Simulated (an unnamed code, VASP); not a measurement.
# Sn: VASP beside the unnamed code

INCAR

```
PREC = Accurate
ENCUT = 520
EDIFF = 1E-6
ISMEAR = -1
SIGMA = 0.1
LREAL = False
LASPH = True
NELM = 100
ALGO = Normal
ISIF = 2
LWAVE = False
LCHARG = False
GGA = CA
NBANDS = 21
```

Contents of KPOINTS:

```
Automatic mesh
0
Gamma
  3 3 3
```

The input POSCAR:

```
Sn
1.0
    0.0000000000      3.2380799619      3.2380799619
    3.2380799619      0.0000000000      3.2380799619
    3.2380799619      3.2380799619      0.0000000000
Sn
2
Direct
    0.5000000000      0.5000000000      0.5000000000
    0.7500000000      0.7500000000      0.7500000000
```

Input for the unnamed code:

```yaml
crystal:
  lattice:
    - [0.0, 3.2380799619, 3.2380799619]
    - [3.2380799619, 0.0, 3.2380799619]
    - [3.2380799619, 3.2380799619, 0.0]
  atoms:
    - { symbol: Sn, position: [0.5, 0.5, 0.5] }
    - { symbol: Sn, position: [0.75, 0.75, 0.75] }
hamiltonian:
  xc: lda
  pseudopotentials:
    kind: paw
    paw:
      Sn: "pseudopotentials/Sn.paw"
basis:
  ecutwfc: 420
  fft_grid_basis: typed
kpoints:
  mp_grid: { grid: [3, 3, 3], shift: [0, 0, 0] }
magnetization:
  spin_polarized: false
scf:
  occupations: { method: fermi_dirac, width: 0.1 }
  lower_state_search: "off"
output:
  stress: true
  write_density: true
  write_potential: true
  elf: true
  volumetric_format: npy
```

Alike in both runs: task single point; functional LDA; k mesh 3 × 3 × 3; occupations fermi-dirac, width 0.1 eV; no spin polarisation.

|  | VASP | unnamed code |
| --- | --- | --- |
| version | VASP 6.6.1 | unnamed code |
| potentials or method | VASP PAW LDA potentials, release 64 (Sn_d), cutoff 520 eV | plane waves (420 eV) with PAW, scalar-relativistic |
| valence electrons in the cell | 28 | 28 |

|  | VASP | unnamed code | unnamed code less VASP |
| --- | --- | --- | --- |
| pressure (GPa) | 2.0 | 2.0 | -0.04 |

LDA's correlation is that of Perdew and Zunger in VASP and of Perdew and Wang (1992) in the unnamed code.

The k mesh is coarse, so the values compare programs but aren't converged.

How long it took:

|  | VASP | unnamed code |
| --- | --- | --- |
| wall time | not given | 0.34 s |
| run on | 1 core | 2 threads |
| processor | Intel Xeon 8259CL | Intel Xeon 6975P-C (Granite Rapids) |
| launch command | `mpirun -np 1 vasp_std > vasp.out` | `dft run input.yaml --threads 2 --pin off --max-ram 5120MiB --backend cpu --events-out ev --progress --plain --runs-dir out` |

Each run was timed once on a shared host, so it is rough. A time includes anything else that the run computed. The unnamed code was a development build. These times show the scale of the cost.
